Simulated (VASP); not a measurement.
Here is a VASP 6.6.1 calculation.

The input INCAR:

```
SYSTEM = C
PREC = Accurate
ENCUT = 520
EDIFF = 1E-6
ISMEAR = 0
SIGMA = 0.03
LREAL = .False.
LASPH = .True.
NELM = 120
ALGO = Normal
ISIF = 2
LWAVE = .False.
LCHARG = .False.
GGA = PE
NBANDS = 36
GGA_COMPAT = .False.
```

KPOINTS

```
Automatic mesh
0
Gamma
  12 12 4
  0 0 0
```

File POSCAR:

```
C
1.0
    2.5255586084      0.0000000290      0.0000000000
   -1.2627793293      2.1871978992      0.0000000000
    0.0000000000      0.0000000000     12.3726580755
C
12
Direct
    0.0000000000      0.0000000000      0.0000000000
    0.0000000000      0.0000000000      0.1250000000
    0.3333333333      0.6666666667      0.1666666667
    0.3333333333      0.6666666667      0.2916666667
    0.6666666667      0.3333333333      0.3333333333
    0.6666666667      0.3333333333      0.4583333333
    0.0000000000      0.0000000000      0.5000000000
    0.0000000000      0.0000000000      0.6250000000
    0.3333333333      0.6666666667      0.6666666667
    0.3333333333      0.6666666667      0.7916666667
    0.6666666667      0.3333333333      0.8333333333
    0.6666666667      0.3333333333      0.9583333333
```

Potentials or basis: VASP PAW PBE potentials, release 64 (C).

Command:

```sh
$ cat potpaw_PBE.64/C/POTCAR > POTCAR
$ mpirun -np 1 vasp_std > vasp.out
```

**Question.** Estimate the pressure.

**Answer.** 0.6 GPa.

**Question.** Estimate the band gap on the k mesh.

**Answer.** 4.17 eV.

Cost: the PBE single point behind this (12 atoms in its input) took 2.5 min of wall time on one MPI rank of Intel Xeon 8481C. The host was shared with other jobs.
